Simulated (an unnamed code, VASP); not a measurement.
**Two plane-wave programs on NaCl**

```
Na Cl
1.0
     0.00000    2.85875    2.78311
     2.85875    0.00000    2.78311
     2.85875    2.85875    0.00000
Na Cl
1 1
Direct
  0.00000 0.00000 0.00000
  0.50000 0.50000 0.50000
```

Change from the starting cell: epitaxial_xy strain +2.0%.

Alike in both runs: task single point; functional r2SCAN; k mesh 8 × 8 × 8; no spin polarisation.

```csv
,VASP,unnamed code
version,VASP 6.6.1,unnamed code
potentials or method,"VASP PAW PBE potentials, release 64 (Na_pv, Cl)","plane waves, PAW"
plane-wave cutoff (eV),520,500
occupations,"gaussian, width 0.01 eV",fixed
valence electrons in the cell,14,16
```

|  | VASP | unnamed code | unnamed code less VASP |
| --- | --- | --- | --- |
| gap on the k mesh at the Fermi level (eV) | 5.86 | 5.83 | -0.023 |
| pressure (GPa) | -1.0 | -0.8 | +0.22 |
| traceless stress, the component that is largest in VASP (GPa) | 0.76 | 0.75 | -0.010 |

VASP's potentials were made for PBE, not for r2SCAN. VASP's potentials hold 14 valence electrons a cell and the unnamed code's 16, so a difference there can come from the potentials and not from the codes.

Time and hardware:

|  | VASP | unnamed code |
| --- | --- | --- |
| wall time | not given | 2.5 s |
| run on | 1 core | 2 threads |
| processor | AMD EPYC 9R45 (Zen 5) | AMD EPYC 7R13 (Zen 3) |
| launch command | `mpirun -np 1 vasp_std > vasp.out` | `dft run input.yaml --threads 2 --pin off --max-ram 29491MiB --backend cpu --events-out ev --progress --plain --runs-dir out` |

Each run was timed once on a shared host, so it is rough. A run may also have computed things that aren't shown. The unnamed code was a development build.
